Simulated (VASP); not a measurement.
**RbTbO2: vibrations by perturbation theory with PBE**

Crystal: RbTbO2.

```
Rb Tb O
1.0
     3.49986    0.00000    0.00000
    -1.74993    3.03097    0.00000
     0.00000    0.00000    6.73589
Rb Tb O
1 1 2
Cartesian
  0.0000 0.0000 3.3679
  0.0000 0.0000 0.0000
  0.0000 2.0206 1.1748
  1.7499 1.0103 5.5611
```

```json
{
 "Program": "VASP 6.6.1",
 "Task": "vibrations by perturbation theory",
 "Functional": "PBE",
 "Potentials or basis": "VASP PAW PBE potentials, release 64 (Rb_sv, Tb_3, O), 4f in core",
 "Cutoff": "600 eV",
 "k mesh": "6 × 6 × 4",
 "Occupations": "gaussian, width 0.01 eV",
 "Spin": "no spin polarisation",
 "Dipole correction": "no",
 "Further INCAR settings": "ALGO = Normal; EDIFF = 1e-08; NBANDS = 23; IBRION = 8; NSW = 1"
}
```

* Electronic dielectric tensor (diagonal): 3.85, 3.85, 3.51
* Born charges (mean of the diagonal): Rb +1.28; Tb +3.70; O -2.49 e
* Highest phonon frequency at Γ, LO-TO splitting left out: 454 cm⁻¹

Phonon frequencies in cm⁻¹ (negative: imaginary):
```csv
q point,frequencies
"(0.000, 0.000, 0.000)",0 0 0 26 26 136 208 208 314 336 336 454
```

Electronic dielectric tensor:
```
3.85 0.00 0.00
0.00 3.85 0.00
0.00 0.00 3.51
```

Born effective charge tensors (e):
atom 1, Rb
```
1.09 0.00 0.00
0.00 1.09 0.00
0.00 0.00 1.65
```
atom 2, Tb
```
4.25 0.00 0.00
0.00 4.25 0.00
0.00 0.00 2.61
```
atom 3, O
```
-2.67  0.00  0.00
 0.00 -2.67  0.00
 0.00  0.00 -2.13
```
atom 4, O
```
-2.67  0.00  0.00
 0.00 -2.67  0.00
 0.00  0.00 -2.13
```

It took 16 min on 1 thread of Intel(R) Xeon(R) 6975P-C (Granite Rapids), on a shared host, peak memory 0.59 GiB.

Caveat: spin-orbit coupling is left out, which moves the levels of the heavy elements; the 4f electrons are frozen in the core, so they carry no moment and show no levels; the run has no spin polarisation. Spin polarisation is off, so any magnetic state and its effect on volume and gap are missing.
